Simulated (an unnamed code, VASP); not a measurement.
## Hf5S3: VASP beside the unnamed code

```xyz
8
Lattice="3.3552 0.0000 0.0000 -1.6776 2.9057 0.0000 0.0000 0.0000 15.5111" Properties=species:S:1:pos:R:3 pbc="T T T"
Hf    1.6776    2.9057    3.5538
Hf    1.6776    2.9057   11.9573
Hf    1.6776    2.9057    0.0000
Hf    0.0000    1.9371    5.9858
Hf    0.0000    1.9371    9.5254
S     0.0000    1.9371    1.7412
S     0.0000    1.9371   13.7699
S     1.6776    0.9686    7.7556
```

Alike in both runs: task single point; functional PBE; k mesh 6 × 6 × 1; occupations gaussian, width 0.1 eV; no spin polarisation.

```csv
,VASP,unnamed code
version,VASP 6.6.1,unnamed code
potentials or method,"VASP PAW PBE potentials, release 64 (Hf_pv, S)","scalar-relativistic, plane waves, PAW"
plane-wave cutoff (eV),500,420
valence electrons in the cell,68,148
```

|  | VASP | unnamed code | unnamed code less VASP |
| --- | --- | --- | --- |
| gap on the k mesh at the Fermi level (eV) | none | none | - |
| pressure (GPa) | -0.7 | 0.0 | +0.64 |
| traceless stress, the component that is largest in VASP (GPa) | 0.24 | 0.32 | +0.077 |
| rms of the force components (eV/Å) | 0.029 | 0.021 | -0.0082 |

Atom by atom the forces differ by 0.009 eV/Å (rms over components). A gap of «none» marks a metal or a gap that the smearing closes. The functional is the same, so the differences come from potentials, cutoffs and numerics. VASP's potentials hold 68 valence electrons a cell and the unnamed code's 148, so a difference there can come from the potentials and not from the codes.

The k mesh is coarse, so the values compare programs but aren't converged. Neither program's run includes spin-orbit coupling.

How long it took:

|  | VASP | unnamed code |
| --- | --- | --- |
| wall time | not given | 8.6 s |
| run on | 1 core | 4 threads |
| processor | Intel Xeon 8259CL | AMD EPYC 7571 |
| launch command | `mpirun -np 1 vasp_std > vasp.out` | `dft run input.yaml --threads 4 --pin off --max-ram 10240MiB --backend cpu --events-out ev --progress --plain --runs-dir out` |

Each time is that of a single run on a shared host, so it is rough. A time includes anything else that the run computed. The unnamed code was a development build.
